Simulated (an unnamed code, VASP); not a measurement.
NbTe in VASP and in the unnamed code

POSCAR

```
NbTe
1.0
    3.6781214607      0.0000000000      0.0000000000
   -1.8390607303      3.1853466232      0.0000000000
    0.0000000000      0.0000000000      3.6694168905
Te Nb
1 1
Direct
    0.6666666667      0.3333333333      0.0000000000
    0.0000000000      0.0000000000      0.5000000000
```

INCAR.step1

```
SYSTEM = NbTe
PREC = Accurate
ENCUT = 520
EDIFF = 1E-5
ISMEAR = -1
SIGMA = 0.05
LREAL = .FALSE.
LASPH = .TRUE.
NELM = 80
ALGO = Normal
ISIF = 2
LWAVE = .TRUE.
LCHARG = .FALSE.
GGA = PE
NBANDS = 16
```

The input INCAR.step2:

```
SYSTEM = NbTe
PREC = Accurate
ENCUT = 520
EDIFF = 1E-6
ISMEAR = -1
SIGMA = 0.05
LREAL = .FALSE.
LASPH = .TRUE.
NELM = 80
ALGO = Normal
ISIF = 2
LWAVE = .FALSE.
LCHARG = .FALSE.
GGA = PE
LHFCALC = .TRUE.
AEXX = 0.25
PRECFOCK = Normal
ISTART = 1
NBANDS = 16
```

File KPOINTS:

```
Automatic mesh
0
G
  4 4 4
  0 0 0
```

File input.yaml:

```yaml
crystal:
  lattice:
    - [3.6781214607, 0.0, 0.0]
    - [-1.8390607303, 3.1853466232, 0.0]
    - [0.0, 0.0, 3.6694168905]
  atoms:
    - { symbol: Te, position: [0.6666666667, 0.3333333333, 0.0] }
    - { symbol: Nb, position: [0.0, 0.0, 0.5] }
hamiltonian:
  xc: pbe0
  pseudopotentials: { kind: paw }
kpoints:
  mp_grid: { grid: [4, 4, 4] }
scf:
  occupations: { method: fermi_dirac, width: 0.05 }
output:
  forces: true
  stress: true
  eigenvalues: true
```

Alike in both runs: task single point; functional PBE0; k mesh 4 × 4 × 4; occupations fermi-dirac, width 0.05 eV; no spin polarisation.

```csv
,VASP,unnamed code
version,VASP 6.6.1,unnamed code
potentials or method,"VASP PAW PBE potentials, release 64 (Te, Nb_sv)",unnamed-code PAW
plane-wave cutoff (eV),520,420
valence electrons in the cell,19,29
```

```csv
,VASP,unnamed code,unnamed code less VASP
gap on the k mesh at the Fermi level (eV),none,none,-
pressure (GPa),-3.6,-2.8,+0.76
"traceless stress, the component that is largest in VASP (GPa)",-2.42,-2.26,+0.162
```

A gap of «none» marks a metal or a gap that the smearing closes. VASP's potentials hold 19 valence electrons a cell and the unnamed code's 29, so a difference there can come from the potentials and not from the codes.

The k mesh is coarse, so the values compare programs but aren't converged. Spin-orbit coupling is off throughout.

Time and hardware:

|  | VASP | unnamed code |
| --- | --- | --- |
| wall time | not given | 37 s |
| run on | 1 core | 2 threads |
| processor | AMD EPYC 7R13 (Zen 3) | Intel Xeon at 2.5 GHz (Skylake/Cascade Lake) |
| launch command | `mpirun -np 1 vasp_std > vasp.out` | `dft run input.yaml --threads 2 --pin off --max-ram 5632MiB --backend cpu --events-out ev --progress --plain --runs-dir out` |

Each time is that of a single run on a shared host, so it is rough. A run may also have computed things that aren't shown. The unnamed code was a development build.
